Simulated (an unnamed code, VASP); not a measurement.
**MgCd3Te4: VASP beside the unnamed code**

```
Mg Cd Te
1.0
     4.31514    0.00000    0.00000
     0.00000    4.31514    0.00000
     0.00000    0.00000   12.20505
Mg Cd Te
1 3 4
Direct
  0.50000 0.50000 0.00000
  0.00000 0.00000 0.75000
  0.00000 0.00000 0.25000
  0.50000 0.50000 0.50000
  0.50000 0.00000 0.87500
  0.00000 0.50000 0.12500
  0.50000 0.00000 0.37500
  0.00000 0.50000 0.62500
```

Alike in both runs: task relaxation of cell and atoms; functional PBE; k mesh 4 × 4 × 2; occupations gaussian, width 0.1 eV; no spin polarisation.

|  | VASP | unnamed code |
| --- | --- | --- |
| version | VASP 6.6.1 | unnamed code |
| potentials or method | VASP PAW PBE potentials, release 64 (Mg, Cd, Te) | scalar-relativistic, plane waves, PAW |
| plane-wave cutoff (eV) | 600 | 420 |
| valence electrons in the cell | 62 | 134 |

|  | VASP | unnamed code | unnamed code less VASP |
| --- | --- | --- | --- |
| gap on the k mesh at the Fermi level, each at its own relaxed structure (eV) | 0.95 | 0.97 | +0.025 |
| relaxed volume (Å³/atom) | 35.90 | 35.65 | -0.244 |
| relaxed length of the cell vector where the two differ most in proportion (Å) | 4.689 | 4.673 | -0.0166 |

VASP's potentials hold 62 valence electrons a cell and the unnamed code's 134, so a difference there can come from the potentials and not from the codes.

Spin-orbit coupling is off throughout. Noted on VASP's run: the volume moved by over 15 %.

How long it took:

|  | VASP | unnamed code |
| --- | --- | --- |
| wall time | not given | 84 s |
| run on | 1 core | 1 thread |
| processor | virtual AMD Turin | Intel Xeon Platinum 8375C (Ice Lake) |
| launch command | `mpirun -np 1 vasp_std > vasp.out` | `dft run input.yaml --threads 1 --pin off --max-ram 2560MiB --backend cpu --events-out ev --progress --plain --runs-dir out` |

Each run was timed once on a shared host, so it is rough. The unnamed code's time covers its whole relaxation, of 5 steps. The unnamed code was a development build. These times show the scale of the cost.
